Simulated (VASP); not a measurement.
# SiGe (Pm-3m) in VASP: further runs

SiGe is run at these levels: r2SCAN; tasks: single point.

Everything below comes from runs of VASP 6.6.1. Logs are shortened: lines on timing, memory, paths and dates and some standing lists are left out, and cuts for length are marked.

## 1. The cell of the first run

The structure is cubic, space group Pm-3m (No. 221). Conventional cell: a = 3.210 Å, b = 3.210 Å, c = 3.210 Å, α = 90.00°, β = 90.00°, γ = 90.00°. Ge (site symmetry m-3m) has 8 Si at 2.78 Å and 6 Ge at 3.21 Å within 3.7 Å. Si (site symmetry m-3m) has 8 Ge at 2.78 Å and 6 Si at 3.21 Å within 3.7 Å.

## 2. Single point, r2SCAN

Input file POSCAR:

```
SiGe
1.0
    3.2101506320      0.0000000000      0.0000000000
    0.0000000000      3.2101506320      0.0000000000
    0.0000000000      0.0000000000      3.2101506320
Ge Si
1 1
Direct
    0.0000000000      0.0000000000      0.0000000000
    0.5000000000      0.5000000000      0.5000000000
```

Input file INCAR.step1:

```
  ALGO = Normal
  EDIFF = 1E-5
  ENCUT = 550
  GGA = PE
  GGA_COMPAT = F
  ISMEAR = -1
  ISYM = 0
  LASPH = T
  LCHARG = F
  LREAL = F
  LWAVE = T
  NBANDS = 16
  NELM = 120
  PREC = Accurate
  SIGMA = 0.02
```

Input file INCAR.step2:

```
  ALGO = Normal
  EDIFF = 1E-6
  ENCUT = 550
  GGA_COMPAT = F
  ISIF = 2
  ISMEAR = -1
  ISTART = 1
  ISYM = 0
  LASPH = T
  LCHARG = F
  LMIXTAU = T
  LREAL = F
  LWAVE = F
  METAGGA = R2SCAN
  NBANDS = 16
  NELM = 120
  PREC = Accurate
  SIGMA = 0.02
```

Input file KPOINTS:

```
k-points
0
Gamma
  6 6 6
```

Potentials or basis: VASP PAW PBE potentials, release 64 (Ge_d, Si).

The run is started by

```
> cat potpaw_PBE.64/Ge_d/POTCAR potpaw_PBE.64/Si/POTCAR > POTCAR
> cp INCAR.step1 INCAR
> mpirun -np 1 vasp_std > vasp.out
> cp INCAR.step2 INCAR
> mpirun -np 1 vasp_std > vasp.out
```

OUTCAR:

```text
EDIFF = 1E-6
   ENCUT = 550
   ISIF = 2
   ISMEAR = -1
   ISTART = 1
   ISYM = 0
   LASPH = T
   LREAL = F
   METAGGA = R2SCAN
   NELM = 120
   PREC = Accurate

 ion  position               nearest neighbor table
   1  0.000  0.000  0.000-   2 2.78   2 2.78   2 2.78   2 2.78   2 2.78   2 2.78   2 2.78   2 2.78

   2  0.500  0.500  0.500-   1 2.78   1 2.78   1 2.78   1 2.78   1 2.78   1 2.78   1 2.78   1 2.78

IMPORTANT INFORMATION: All symmetrisations will be switched off!
NOSYMM: (Re-)initialisation of all symmetry stuff for point group C_1.

----------------------------------------------------------------------------------------

                                     Primitive cell

  volume of cell :      33.0808

  direct lattice vectors                    reciprocal lattice vectors
     3.210150632  0.000000000  0.000000000     0.311511862  0.000000000  0.000000000
     0.000000000  3.210150632  0.000000000     0.000000000  0.311511862  0.000000000
     0.000000000  0.000000000  3.210150632     0.000000000  0.000000000  0.311511862

  length of vectors
     3.210150632  3.210150632  3.210150632     0.311511862  0.311511862  0.311511862

  position of ions in fractional coordinates (direct lattice)
     0.000000000  0.000000000  0.000000000
     0.500000000  0.500000000  0.500000000

  ion indices of the primitive-cell ions
   primitive index   ion index
                 1           1
                 2           2

----------------------------------------------------------------------------------------

 KPOINTS: k-points

Automatic generation of k-mesh.
 Grid dimensions read from file:
 generate k-points for:    6    6    6

 Generating k-lattice:

  Cartesian coordinates                     Fractional coordinates (reciprocal lattice)
     0.051918644  0.000000000  0.000000000     0.166666667  0.000000000  0.000000000
     0.000000000  0.051918644  0.000000000     0.000000000  0.166666667  0.000000000
     0.000000000  0.000000000  0.051918644     0.000000000  0.000000000  0.166666667

  Length of vectors
     0.051918644  0.051918644  0.051918644

  Shift w.r.t. Gamma in fractional coordinates (k-lattice)
     0.000000000  0.000000000  0.000000000

 Subroutine IBZKPT returns following result:
 ===========================================

 Found    112 irreducible k-points:

 Following reciprocal coordinates:
            Coordinates               Weight
  0.000000  0.000000  0.000000      1.000000
  0.166667  0.000000  0.000000      2.000000
  0.000000  0.166667  0.000000      2.000000
  0.000000  0.000000  0.166667      2.000000
  0.333333  0.000000  0.000000      2.000000
  0.000000  0.333333  0.000000      2.000000
[... 16 lines left out ...]
  0.000000 -0.333333  0.166667      2.000000
 -0.166667  0.000000  0.333333      2.000000
 [... further k-points ...]
   k-points           NKPTS =    112   k-points in BZ     NKDIM =    112   number of bands    NBANDS=     16
   number of dos      NEDOS =    301   number of ions     NIONS =      2
   total plane-waves  NPLWV =  21952
   dimension x,y,z NGX =    28 NGY =   28 NGZ =   28
   dimension x,y,z NGXF=    56 NGYF=   56 NGZF=   56
   ions per type =               1   1
   NGX,Y,Z   is equivalent  to a cutoff of  14.50, 14.50, 14.50 a.u.
   NGXF,Y,Z  is equivalent  to a cutoff of  29.00, 29.00, 29.00 a.u.
 SYSTEM =  unknown system
   PREC   = accura    normal or accurate (medium, high low for compatibility)
   ISTART =      1    job   : 0-new  1-cont  2-samecut
   ICHARG =      0    charge: 1-file 2-atom 10-const
   ISPIN  =      1    spin polarized calculation?
   LNONCOLLINEAR =      F non collinear calculations
   LSORBIT =      F    spin-orbit coupling
   LASPH  =      T    aspherical Exc in radial PAW
   ENCUT  =  550.0 eV  40.42 Ry    6.36 a.u.   6.14  6.14  6.14*2*pi/ulx,y,z
   NELM   =    120;   NELMIN=  2; NELMDL=  0     # of ELM steps
   EDIFF  = 0.1E-05   stopping-criterion for ELM
   LREAL  =      F    real-space projection
   EDIFFG = 0.1E-04   stopping-criterion for IOM
   NSW    =      0    number of steps for IOM
   IBRION =     -1    ionic relax: 0-MD 1-quasi-New 2-CG
   NFREE  =      0    steps in history (QN), initial steepest desc. (CG)
   ISIF   =      2    stress and relaxation
   ISYM   =      0    0-nonsym 1-usesym 2-fastsym
   POTIM  = 0.5000    time-step for ionic-motion
   TEBEG  =    0.0;   TEEND  =   0.0 temperature during run
   PSTRESS=    0.0 pullay stress
   NELECT =      18.0000    total number of electrons
   NUPDOWN=      -1.0000    fix difference up-down
   EMIN   =  10.00;   EMAX   =-10.00  energy-range for DOS
   EFERMI =   0.00;   METHOD = LEGACY
   ISMEAR =    -1;   SIGMA  =   0.02  broadening in eV -4-tet -1-fermi 0-gaus
   EFERMI_NEDOS =   21; number of points for ismear=-14 and -15
   IALGO  =     38    algorithm
   IMIX   =      4    mixing-type and parameters
     AMIX     =   0.40;   BMIX     =  1.00
     AMIX_MAG =   1.60;   BMIX_MAG =  1.00
  volume/ion in A,a.u.               =      16.54       111.62
  Fermi-wavevector in a.u.,A,eV,Ry     =   1.336514  2.525646 24.303683  1.786270
  Thomas-Fermi vector in A             =   2.465135
   LORBIT       =      0    0 simple, 1 ext, 2 COOP (PROOUT), +10 PAW based schemes
   METAGGA = R2SCAN    functional components
   LHFCALC =     F    Hartree Fock is set to
   AEXX    =    0.0000 exact exchange contribution
   IVDW    =     0    specifies the selected vdW correction
   LEPSILON=     F    determine dielectric tensor
   LRPA    =     F    only Hartree local field effects (RPA)
 non-spin polarized calculation
  energy-cutoff  :      550.00
  volume of cell :       33.08
 maximum number of plane-waves:       992
 NGX is ok and might be reduce to    28

 number of electron      18.0000013 magnetization

 Free energy of the ion-electron system (eV)
  ---------------------------------------------------
  ext. energy  EPLUGINS =         0.00000000
  ---------------------------------------------------
  free energy    TOTEN  =       -21.16454084 eV

  energy without entropy =      -21.16009053  energy(sigma->0) =      -21.16231568

 E-fermi :   8.0950     XC(G=0): -12.3247

 val. band max:        8.0944072008   @ k =   0.0000   0.0000   0.1667
 cond. band min:       8.1096528353   @ k =  -0.1667   0.1667   0.5000
 fundamental gap:      0.0152456345
 Fermi energy:         8.0950347094

 k-point     1 :       0.0000    0.0000    0.0000
  band No.  band energies     occupation
      1     -17.1322      2.00000
      2     -17.1322      2.00000
      3     -17.0839      2.00000
      4     -17.0839      2.00000
      5     -17.0839      2.00000
      6      -6.2555      2.00000
[... 8 lines left out ...]
     15      19.2099      0.00000
     16      22.4997      0.00000

 k-point     2 :       0.1667    0.0000    0.0000
  band No.  band energies     occupation
      1     -17.1312      2.00000
      2     -17.1194      2.00000
      3     -17.0886      2.00000
      4     -17.0886      2.00000
      5     -17.0834      2.00000
      6      -5.8330      2.00000
[... 8 lines left out ...]
     15      17.6399      0.00000
     16      22.4068      0.00000

 k-point     3 :       0.0000    0.1667    0.0000
  band No.  band energies     occupation
      1     -17.1312      2.00000
      2     -17.1194      2.00000
      3     -17.0886      2.00000
      4     -17.0886      2.00000
      5     -17.0834      2.00000
      6      -5.8330      2.00000
[... 8 lines left out ...]
     15      17.6399      0.00000
     16      22.4068      0.00000

 k-point     4 :       0.0000    0.0000    0.1667
  band No.  band energies     occupation
      1     -17.1312      2.00000
      2     -17.1194      2.00000
      3     -17.0886      2.00000
      4     -17.0886      2.00000
      5     -17.0834      2.00000
      6      -5.8330      2.00000
[... 8 lines left out ...]
     15      17.6399      0.00000
     16      22.4068      0.00000

 k-point     5 :       0.3333    0.0000    0.0000
  band No.  band energies     occupation
      1     -17.1294      2.00000
      2     -17.0979      2.00000
      3     -17.0979      2.00000
      4     -17.0941      2.00000
      5     -17.0824      2.00000
      6      -4.5699      2.00000
[... 8 lines left out ...]
     15      18.8085      0.00000
     16      20.6088      0.00000

 k-point     6 :       0.0000    0.3333    0.0000
  band No.  band energies     occupation
      1     -17.1294      2.00000
      2     -17.0979      2.00000
      3     -17.0979      2.00000
      4     -17.0941      2.00000
      5     -17.0824      2.00000
      6      -4.5699      2.00000
[... 8 lines left out ...]
     15      18.8085      0.00000
     16      20.6088      0.00000
[... 267 lines left out ...]
 k-point    21 :      -0.3333    0.0000    0.1667
  band No.  band energies     occupation
      1     -17.1209      2.00000
      2     -17.1045      2.00000
      3     -17.0973      2.00000
      4     -17.0888      2.00000
      5     -17.0870      2.00000
      6      -4.1490      2.00000
[... 8 lines left out ...]
     15      20.4058      0.00000
     16      20.5988      0.00000

 k-point    22 :       0.0000    0.1667    0.3333
  band No.  band energies     occupation
      1     -17.1209      2.00000
      2     -17.1045      2.00000
      3     -17.0973      2.00000
      4     -17.0888      2.00000
      5     -17.0870      2.00000
      6      -4.1490      2.00000
[... 8 lines left out ...]
     15      20.4058      0.00000
     16      20.5988      0.00000

 k-point    23 :       0.0000   -0.3333    0.1667
  band No.  band energies     occupation
      1     -17.1209      2.00000
      2     -17.1045      2.00000
      3     -17.0973      2.00000
      4     -17.0888      2.00000
      5     -17.0870      2.00000
      6      -4.1490      2.00000
[... 8 lines left out ...]
     15      20.4058      0.00000
     16      20.5988      0.00000

 k-point    24 :      -0.1667    0.0000    0.3333
  band No.  band energies     occupation
      1     -17.1209      2.00000
      2     -17.1045      2.00000
      3     -17.0973      2.00000
      4     -17.0888      2.00000
      5     -17.0870      2.00000
      6      -4.1490      2.00000
[... 8 lines left out ...]
     15      20.4058      0.00000
     16      20.5988      0.00000

 [... further k-points ...]

------------------------ aborting loop because EDIFF is reached ----------------------------------------

  FORCE on cell =-STRESS in cart. coord.  units (eV):
  Direction    XX          YY          ZZ          XY          YZ          ZX
  --------------------------------------------------------------------------------------
  -------------------------------------------------------------------------------------
  Total        0.4419760      0.4419823      0.4419751     -0.0000001      0.0000002      0.0000000
  in kB       21.4058753     21.4061849     21.4058350     -0.0000034      0.0000112      0.0000023
  external PRESSURE =      21.4059650 kB  Pullay stress =       0.0000000 kB

 VOLUME and BASIS-vectors are now :
 -----------------------------------------------------------------------------
  energy-cutoff  :      550.00
  volume of cell :       33.08
      direct lattice vectors                 reciprocal lattice vectors
     3.210150632  0.000000000  0.000000000     0.311511862  0.000000000  0.000000000
     0.000000000  3.210150632  0.000000000     0.000000000  0.311511862  0.000000000
     0.000000000  0.000000000  3.210150632     0.000000000  0.000000000  0.311511862

 POSITION                                       TOTAL-FORCE (eV/Angst)
 -----------------------------------------------------------------------------------
      0.00000      0.00000      0.00000        -0.000000     -0.000000      0.000000
      1.60508      1.60508      1.60508         0.000000      0.000000     -0.000000
 -----------------------------------------------------------------------------------
    total drift:                               -0.000000     -0.000000     -0.000000

  FREE ENERGIE OF THE ION-ELECTRON SYSTEM (eV)
  ---------------------------------------------------
  free  energy   TOTEN  =       -21.1645408382 eV

  energy  without entropy=      -21.1600905278  energy(sigma->0) =      -21.16231568
```

Run time: 3.6 min. Hardware: 1 thread of Intel Xeon (Emerald Rapids), shared host; peak memory 0.21 GiB.

What came out:

| Property | Result |
| --- | --- |
| Free energy | -21.1645 eV |
| Pressure | 2.1 GPa |
| Band gap on the k mesh | zero (bands 9 and 10 overlap by 5.59 eV) |

Levels at points of the mesh, in eV from the Fermi level:
| k point | band 5 | band 6 | band 7 | band 8 | band 9 | band 10 | band 11 | band 12 | band 13 | band 14 |
| --- | --- | --- | --- | --- | --- | --- | --- | --- | --- | --- |
| (0.00, 0.00, 0.00) | -25.18 | -14.35 | -0.42 | -0.42 | -0.42 | -0.39 | 3.83 | 3.83 | 11.11 | 11.11 |
| (0.50, 0.00, 0.00) | -25.18 | -10.82 | -10.26 | 3.14 | 3.14 | 3.34 | 3.34 | 3.93 | 4.64 | 6.60 |
| (0.00, 0.50, 0.00) | -25.18 | -10.82 | -10.26 | 3.14 | 3.14 | 3.34 | 3.34 | 3.93 | 4.64 | 6.60 |
| (0.00, 0.00, 0.50) | -25.18 | -10.82 | -10.26 | 3.14 | 3.14 | 3.34 | 3.34 | 3.93 | 4.64 | 6.60 |
| (0.50, 0.50, 0.00) | -25.15 | -7.81 | -6.73 | -6.15 | -6.15 | 5.08 | 5.64 | 8.09 | 8.09 | 9.30 |
| (0.00, 0.50, 0.50) | -25.15 | -7.81 | -6.73 | -6.15 | -6.15 | 5.08 | 5.64 | 8.09 | 8.09 | 9.30 |
| (0.50, 0.00, 0.50) | -25.15 | -7.81 | -6.73 | -6.15 | -6.15 | 5.08 | 5.64 | 8.09 | 8.09 | 9.30 |
| (0.50, 0.50, 0.50) | -25.14 | -5.21 | -4.04 | -2.45 | -2.45 | -2.45 | -2.17 | -2.17 | -2.17 | 21.11 |

Caveat: the structure was generated, so it needn't be the stable form of SiGe; the PAW data sets were made with another functional, which shifts forces and pressure a little.

## 3. Single point, r2SCAN

POSCAR is that of step 2.

Input file INCAR.step1:

```
SYSTEM = SiGe
PREC = Accurate
ENCUT = 550
ISMEAR = 1
SIGMA = 0.5
LREAL = .FALSE.
LASPH = .TRUE.
NELM = 120
NBANDS = 16
GGA = PE
ALGO = Normal
EDIFF = 1E-5
LWAVE = .TRUE.
LCHARG = .FALSE.
GGA_COMPAT = .FALSE.
```

Input file INCAR.step2:

```
SYSTEM = SiGe
PREC = Accurate
ENCUT = 550
EDIFF = 1E-6
ISMEAR = 1
SIGMA = 0.5
LREAL = .FALSE.
LASPH = .TRUE.
NELM = 120
ALGO = Normal
ISIF = 2
LWAVE = .FALSE.
LCHARG = .TRUE.
METAGGA = R2SCAN
LMIXTAU = .TRUE.
LELF = .TRUE.
LVHAR = .TRUE.
NBANDS = 16
ISTART = 1
GGA_COMPAT = .FALSE.
```

Input file KPOINTS:

```
regular mesh
0
G
  6 6 6
  0 0 0
```

Potentials or basis: VASP PAW PBE potentials, release 64 (Ge_d, Si).

The run is started by

```
> cat potpaw_PBE.64/Ge_d/POTCAR potpaw_PBE.64/Si/POTCAR > POTCAR
> cp INCAR.step1 INCAR
> mpirun -np 1 vasp_std > vasp.out
> cp INCAR.step2 INCAR
> mpirun -np 1 vasp_std > vasp.out
```

Wall time 52 s (1 thread of Intel Xeon 8481C, shared host); peak memory 0.16 GiB.

The run converged. Its results:

| Quantity | Value |
| --- | --- |
| Free energy | -21.1684 eV |
| Pressure | 2.3 GPa |
| Band gap on the k mesh | zero (bands 9 and 10 overlap by 5.59 eV) |

Levels at points of the mesh, in eV from the Fermi level:
| k point | band 6 | band 7 | band 8 | band 9 | band 10 | band 11 | band 12 | band 13 |
| --- | --- | --- | --- | --- | --- | --- | --- | --- |
| (0.00, 0.00, 0.00) | -14.36 | -0.42 | -0.42 | -0.42 | -0.40 | 3.83 | 3.83 | 11.11 |
| (0.50, 0.00, 0.00) | -10.83 | -10.26 | 3.14 | 3.14 | 3.34 | 3.34 | 3.92 | 4.64 |
| (0.50, 0.50, 0.00) | -7.82 | -6.73 | -6.16 | -6.16 | 5.08 | 5.63 | 8.09 | 8.09 |
| (0.50, 0.50, 0.50) | -5.22 | -4.05 | -2.46 | -2.46 | -2.46 | -2.17 | -2.17 | -2.17 |

Caveat: the structure was generated, so it needn't be the stable form of SiGe; the PAW data sets were made with another functional, which shifts forces and pressure a little.
